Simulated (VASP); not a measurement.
A run of VASP 6.6.1 is set up as follows.

Contents of INCAR:

```
SYSTEM = GaP
PREC     = Accurate       ! precision mode
ENCUT    = 450            ! plane-wave cutoff, eV
EDIFF    = 1E-7           ! SCF threshold, eV
ISMEAR   = 0              ! smearing method
SIGMA    = 0.02           ! smearing width, eV
LREAL    = .False.        ! projectors in reciprocal space
LASPH    = .True.         ! aspherical terms in the spheres
NELM     = 120            ! most SCF steps
ALGO     = Normal         ! electronic algorithm
ISIF     = 2              ! what is computed and relaxed
LWAVE    = .False.        ! write WAVECAR
LCHARG   = .False.        ! write CHGCAR
GGA      = CA             ! functional
IBRION   = 2              ! ionic algorithm
NSW      = 60             ! ionic steps
EDIFFG   = -0.002         ! ionic threshold
GGA_COMPAT= .False.      
NELMIN   = 4
```

File KPOINTS:

```
Automatic mesh
0
Gamma
  8 8 8
  0 0 0
```

POSCAR

```
GaP
1.0
    0.0136744365      2.7089888952      2.6837536556
    2.7089888952      0.0136744365      2.6837536556
    2.7226633316      2.7226633316      0.0000000000
Ga P
1 1
Direct
    0.0007519882      0.0007519882     -0.0007519882
    0.2492480118      0.2492480118      0.2507519882
```

Potentials or basis: VASP PAW LDA potentials, release 64 (Ga_d, P).

Run with:

```console
$ cat potpaw_LDA.64/Ga_d/POTCAR potpaw_LDA.64/P/POTCAR > POTCAR
$ mpirun -np 1 vasp_std > vasp.out
```

(1) Estimate the band gap on the k mesh.

(2) Predict the energy gained by relaxing.

Results:

(1) 1.33 eV (least direct gap 1.82 eV).

(2) 0.0 meV/atom.

Caveat: the cell differs from its parent crystal (strained cell).

Run time: the LDA relaxation behind this (2 atoms in its input) took 68 s on one MPI rank of virtual AMD Turin. The host was shared with other jobs, which can slow a run.
